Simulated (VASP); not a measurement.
# MnCd2Sb2 in VASP: single point with PBE

Aim: the single point of MnCd2Sb2 with PBE.

Everything below comes from runs of VASP 6.6.1. Logs are shortened: lines on timing, memory, paths and dates and some standing lists are left out, and cuts for length are marked.

**1. The cell of the first run**

The typed cell holds 5 atoms: a = 4.553 Å, b = 4.553 Å, c = 7.563 Å, α = 90.00°, β = 90.00°, γ = 60.00°.

**2. Single point, PBE**

INCAR reads:

```
SYSTEM = MnCd2Sb2
  ALGO = Normal
  EDIFF = 1E-6
  ENCUT = 520
  GGA = PE
  ISIF = 2
  ISMEAR = -1
  LASPH = .TRUE.
  LCHARG = .FALSE.
  LREAL = .FALSE.
  LWAVE = .FALSE.
  NBANDS = 32
  NELM = 100
  PREC = Accurate
  SIGMA = 0.1
```

KPOINTS reads:

```
k-points
0
G
  9 9 5
  0 0 0
```

POSCAR reads:

```
MnCd2Sb2
1.0
    2.2766280000      3.9432320000      0.0000000000
   -2.2766280000      3.9432320000      0.0000000000
    0.0000000000      0.0000000000      7.5632980000
Mn Cd Sb
1 2 2
Direct
    0.0000000000      0.0000000000      0.0000000000
    0.3333000000      0.3334000000      0.6308000000
    0.6667000000      0.6666000000      0.3692000000
    0.3333000000      0.3334000000      0.2508000000
    0.6667000000      0.6666000000      0.7492000000
```

Potentials or basis: VASP PAW PBE potentials, release 64 (Mn_pv, Cd, Sb).

Command:

```
> cat potpaw_PBE.64/Mn_pv/POTCAR potpaw_PBE.64/Cd/POTCAR potpaw_PBE.64/Sb/POTCAR > POTCAR
> mpirun -np 1 vasp_std > vasp.out
```

OUTCAR:

```text
SYSTEM = MnCd2Sb2
   EDIFF = 1E-6
   ENCUT = 520
   GGA = PE
   ISIF = 2
   ISMEAR = -1
   LASPH = .TRUE.
   LREAL = .FALSE.
   NELM = 100
   PREC = Accurate

 ion  position               nearest neighbor table
   1  0.000  0.000  0.000-   5 3.24   4 3.24   5 3.24   4 3.24   5 3.24   4 3.24
   2  0.333  0.333  0.631-   5 2.78   5 2.78   5 2.78   4 2.87   3 3.29   3 3.29   3 3.29
   3  0.667  0.667  0.369-   4 2.78   4 2.78   4 2.78   5 2.87   2 3.29   2 3.29   2 3.29
   4  0.333  0.333  0.251-   3 2.78   3 2.78   3 2.78   2 2.87   1 3.24   1 3.24   1 3.24
   5  0.667  0.667  0.749-   2 2.78   2 2.78   2 2.78   3 2.87   1 3.24   1 3.24   1 3.24

  LATTYP: Found a hexagonal cell.
 ALAT       =     4.5532530850
 C/A-ratio  =     1.6610756878

  Lattice vectors:

 A1 = (   2.2766280000,  -3.9432320000,   0.0000000000)
 A2 = (   2.2766280000,   3.9432320000,   0.0000000000)
 A3 = (   0.0000000000,   0.0000000000,   7.5632980000)

Analysis of symmetry for initial positions (statically):
=====================================================================
 Subroutine PRICEL returns:
 Original cell was already a primitive cell.

 Routine SETGRP: Setting up the symmetry group for a
 hexagonal supercell.

 Subroutine GETGRP returns: Found  4 space group operations
 (whereof  4 operations were pure point group operations)
 out of a pool of 24 trial point group operations.

The static configuration has the point symmetry C_2h.

Analysis of symmetry for dynamics (positions and initial velocities):
=====================================================================
 Subroutine PRICEL returns:
 Original cell was already a primitive cell.

 Routine SETGRP: Setting up the symmetry group for a
 hexagonal supercell.

 Subroutine GETGRP returns: Found  4 space group operations
 (whereof  4 operations were pure point group operations)
 out of a pool of 24 trial point group operations.

The dynamic configuration has the point symmetry C_2h.

 Subroutine INISYM returns: Found  4 space group operations
 (whereof  4 operations are pure point group operations),
 and found     1 'primitive' translations

----------------------------------------------------------------------------------------

                                     Primitive cell

  volume of cell :     135.7956

  direct lattice vectors                    reciprocal lattice vectors
     2.276628000  3.943232000  0.000000000     0.219623057  0.126799539  0.000000000
    -2.276628000  3.943232000  0.000000000    -0.219623057  0.126799539  0.000000000
     0.000000000  0.000000000  7.563298000     0.000000000  0.000000000  0.132217453

  length of vectors
     4.553253085  4.553253085  7.563298000     0.253598916  0.253598916  0.132217453

  position of ions in fractional coordinates (direct lattice)
     0.000000000  0.000000000  0.000000000
     0.333300000  0.333400000  0.630800000
     0.666700000  0.666600000  0.369200000
     0.333300000  0.333400000  0.250800000
     0.666700000  0.666600000  0.749200000

  ion indices of the primitive-cell ions
   primitive index   ion index
                 1           1
                 2           2
                 3           3
                 4           4
                 5           5

----------------------------------------------------------------------------------------

 KPOINTS: k-points

Automatic generation of k-mesh.
 Grid dimensions read from file:
 generate k-points for:    9    9    5

 Generating k-lattice:

  Cartesian coordinates                     Fractional coordinates (reciprocal lattice)
     0.024402562  0.014088838  0.000000000     0.111111111 -0.000000000  0.000000000
    -0.024402562  0.014088838  0.000000000    -0.000000000  0.111111111  0.000000000
     0.000000000  0.000000000  0.026443491     0.000000000  0.000000000  0.200000000

  Length of vectors
     0.028177657  0.028177657  0.026443491

  Shift w.r.t. Gamma in fractional coordinates (k-lattice)
     0.000000000  0.000000000  0.000000000

 Subroutine IBZKPT returns following result:
 ===========================================

 Found    115 irreducible k-points:

 Following reciprocal coordinates:
            Coordinates               Weight
  0.000000  0.000000  0.000000      1.000000
  0.111111  0.000000  0.000000      4.000000
  0.000000  0.111111  0.000000      2.000000
  0.222222  0.000000  0.000000      4.000000
  0.000000  0.222222  0.000000      2.000000
  0.333333 -0.000000  0.000000      4.000000
[... 16 lines left out ...]
  0.333333 -0.444444  0.000000      4.000000
 -0.222222  0.333333  0.000000      4.000000
 [... further k-points ...]
   k-points           NKPTS =    115   k-points in BZ     NKDIM =    115   number of bands    NBANDS=     32
   number of dos      NEDOS =    301   number of ions     NIONS =      5
   total plane-waves  NPLWV =  72576
   dimension x,y,z NGX =    36 NGY =   36 NGZ =   56
   dimension x,y,z NGXF=    72 NGYF=   72 NGZF=  112
   ions per type =               1   2   2
   NGX,Y,Z   is equivalent  to a cutoff of  13.14, 13.14, 12.31 a.u.
   NGXF,Y,Z  is equivalent  to a cutoff of  26.29, 26.29, 24.62 a.u.
 SYSTEM =  MnCd2Sb2
   PREC   = accura    normal or accurate (medium, high low for compatibility)
   ISTART =      0    job   : 0-new  1-cont  2-samecut
   ICHARG =      2    charge: 1-file 2-atom 10-const
   ISPIN  =      1    spin polarized calculation?
   LNONCOLLINEAR =      F non collinear calculations
   LSORBIT =      F    spin-orbit coupling
   LASPH  =      T    aspherical Exc in radial PAW
   ENCUT  =  520.0 eV  38.22 Ry    6.18 a.u.   8.47  8.47 14.06*2*pi/ulx,y,z
   NELM   =    100;   NELMIN=  2; NELMDL= -5     # of ELM steps
   EDIFF  = 0.1E-05   stopping-criterion for ELM
   LREAL  =      F    real-space projection
   EDIFFG = 0.1E-04   stopping-criterion for IOM
   NSW    =      0    number of steps for IOM
   IBRION =     -1    ionic relax: 0-MD 1-quasi-New 2-CG
   NFREE  =      0    steps in history (QN), initial steepest desc. (CG)
   ISIF   =      2    stress and relaxation
   ISYM   =      2    0-nonsym 1-usesym 2-fastsym
   POTIM  = 0.5000    time-step for ionic-motion
   TEBEG  =    0.0;   TEEND  =   0.0 temperature during run
   PSTRESS=    0.0 pullay stress
   NELECT =      47.0000    total number of electrons
   NUPDOWN=      -1.0000    fix difference up-down
   EMIN   =  10.00;   EMAX   =-10.00  energy-range for DOS
   EFERMI =   0.00;   METHOD = LEGACY
   ISMEAR =    -1;   SIGMA  =   0.10  broadening in eV -4-tet -1-fermi 0-gaus
   EFERMI_NEDOS =   21; number of points for ismear=-14 and -15
   IALGO  =     38    algorithm
   IMIX   =      4    mixing-type and parameters
     AMIX     =   0.40;   BMIX     =  1.00
     AMIX_MAG =   1.60;   BMIX_MAG =  1.00
  volume/ion in A,a.u.               =      27.16       183.28
  Fermi-wavevector in a.u.,A,eV,Ry     =   1.149420  2.172090 17.975573  1.321167
  Thomas-Fermi vector in A             =   2.286090
   LORBIT       =      0    0 simple, 1 ext, 2 COOP (PROOUT), +10 PAW based schemes
   GGA     = PE    functional components
   LHFCALC =     F    Hartree Fock is set to
   AEXX    =    0.0000 exact exchange contribution
   IVDW    =     0    specifies the selected vdW correction
   LEPSILON=     F    determine dielectric tensor
   LRPA    =     F    only Hartree local field effects (RPA)
 non-spin polarized calculation
  energy-cutoff  :      520.00
  volume of cell :      135.80
 maximum number of plane-waves:      3695
 NGX is ok and might be reduce to    36

 number of electron      47.0000013 magnetization

 Free energy of the ion-electron system (eV)
  ---------------------------------------------------
  ext. energy  EPLUGINS =         0.00000000
  ---------------------------------------------------
  free energy    TOTEN  =       -14.54430107 eV

  energy without entropy =      -14.13672297  energy(sigma->0) =      -14.34051202

 E-fermi :   4.2918     XC(G=0):  -9.6637

 val. band max:        4.2825918014   @ k =   0.0000  -0.4444   0.4000
 cond. band min:       4.2967073013   @ k =  -0.2222  -0.3333   0.4000
 fundamental gap:      0.0141154999
 Fermi energy:         4.2918285489

 k-point     1 :       0.0000    0.0000    0.0000
  band No.  band energies     occupation
      1     -43.2063      2.00000
      2     -43.1938      2.00000
      3     -43.1938      2.00000
      4      -6.5173      2.00000
      5      -6.1430      2.00000
      6      -5.0588      2.00000
[... 24 lines left out ...]
     31       8.3198      0.00000
     32       9.0059      0.00000

 k-point     2 :       0.1111    0.0000    0.0000
  band No.  band energies     occupation
      1     -43.2063      2.00000
      2     -43.1939      2.00000
      3     -43.1938      2.00000
      4      -6.4579      2.00000
      5      -6.1242      2.00000
      6      -5.0448      2.00000
[... 24 lines left out ...]
     31       8.3014      0.00000
     32       8.6763      0.00000

 k-point     3 :       0.0000    0.1111    0.0000
  band No.  band energies     occupation
      1     -43.2063      2.00000
      2     -43.1938      2.00000
      3     -43.1938      2.00000
      4      -6.4579      2.00000
      5      -6.1243      2.00000
      6      -5.0450      2.00000
[... 24 lines left out ...]
     31       8.3019      0.00000
     32       8.6759      0.00000

 k-point     4 :       0.2222    0.0000    0.0000
  band No.  band energies     occupation
      1     -43.2063      2.00000
      2     -43.1939      2.00000
      3     -43.1938      2.00000
      4      -6.3126      2.00000
      5      -6.0826      2.00000
      6      -5.0067      2.00000
[... 654 lines left out ...]
     31       9.6662      0.00000
     32       9.8470      0.00000

 k-point    23 :       0.3333   -0.4444    0.0000
  band No.  band energies     occupation
      1     -43.2062      2.00000
      2     -43.1941      2.00000
      3     -43.1939      2.00000
      4      -6.0451      2.00000
      5      -6.0237      2.00000
      6      -4.9585      2.00000
[... 24 lines left out ...]
     31       9.6666      0.00000
     32       9.8466      0.00000

 k-point    24 :      -0.2222    0.3333    0.0000
  band No.  band energies     occupation
      1     -43.2062      2.00000
      2     -43.1940      2.00000
      3     -43.1940      2.00000
      4      -6.0452      2.00000
      5      -6.0237      2.00000
      6      -4.9585      2.00000
[... 24 lines left out ...]
     31       9.6664      0.00000
     32       9.8469      0.00000

 [... further k-points ...]
[... 5 lines left out ...]
  --------------------------------------------------------------------------------------
  -------------------------------------------------------------------------------------
  Total        0.3715173      0.3804508     -1.7213045      0.0077373      0.0033604     -0.0058202
  in kB        4.3833279      4.4887303    -20.3087256      0.0912877      0.0396472     -0.0686690
  external PRESSURE =      -3.8122224 kB  Pullay stress =       0.0000000 kB

 VOLUME and BASIS-vectors are now :
 -----------------------------------------------------------------------------
  energy-cutoff  :      520.00
  volume of cell :      135.80
      direct lattice vectors                 reciprocal lattice vectors
     2.276628000  3.943232000  0.000000000     0.219623057  0.126799539  0.000000000
    -2.276628000  3.943232000  0.000000000    -0.219623057  0.126799539  0.000000000
     0.000000000  0.000000000  7.563298000     0.000000000  0.000000000  0.132217453

 POSITION                                       TOTAL-FORCE (eV/Angst)
 -----------------------------------------------------------------------------------
      0.00000      0.00000      0.00000         0.000000     -0.000000      0.000000
     -0.00023      2.62895      4.77093         0.002573     -0.001486      0.266451
      0.00023      5.25751      2.79237        -0.002573      0.001486     -0.266451
     -0.00023      2.62895      1.89688         0.002309     -0.001333     -2.387130
      0.00023      5.25751      5.66642        -0.002309      0.001333      2.387130
 -----------------------------------------------------------------------------------
    total drift:                               -0.000000      0.000000      0.000000

  FREE ENERGIE OF THE ION-ELECTRON SYSTEM (eV)
  ---------------------------------------------------
  free  energy   TOTEN  =       -14.5443010728 eV

  energy  without entropy=      -14.1367229717  energy(sigma->0) =      -14.34051202
```

Run time: 10 min. Hardware: 1 thread of AMD EPYC 7R43 (Zen 3), shared host; peak memory 0.57 GiB.

Results:

| Quantity | Value |
| --- | --- |
| Free energy | -14.5443 eV |
| Pressure | -0.4 GPa |
| Largest force | 2.387 eV/Å |
| Band gap on the k mesh | zero (an odd number of electrons rules out a gap without spin polarisation) |

Forces on the atoms (eV/Å):
```
Mn   0.000  0.000  0.000
Cd   0.003 -0.001  0.266
Cd  -0.003  0.001 -0.266
Sb   0.002 -0.001 -2.387
Sb  -0.002  0.001  2.387
```

Levels at points of the mesh, in eV from the Fermi level:
```csv
k point,band 20,band 21,band 22,band 23,band 24,band 25,band 26,band 27,band 28,band 29
"(0.00, 0.00, 0.00)",-0.28,-0.28,0.24,0.31,0.31,0.43,0.43,0.51,0.75,3.64
```

Caveat: spin-orbit coupling is left out, which moves the levels of the heavy elements; the run has no spin polarisation; forces of over 1 eV/Å act on the atoms, so gaps and moduli don't describe the material at rest.
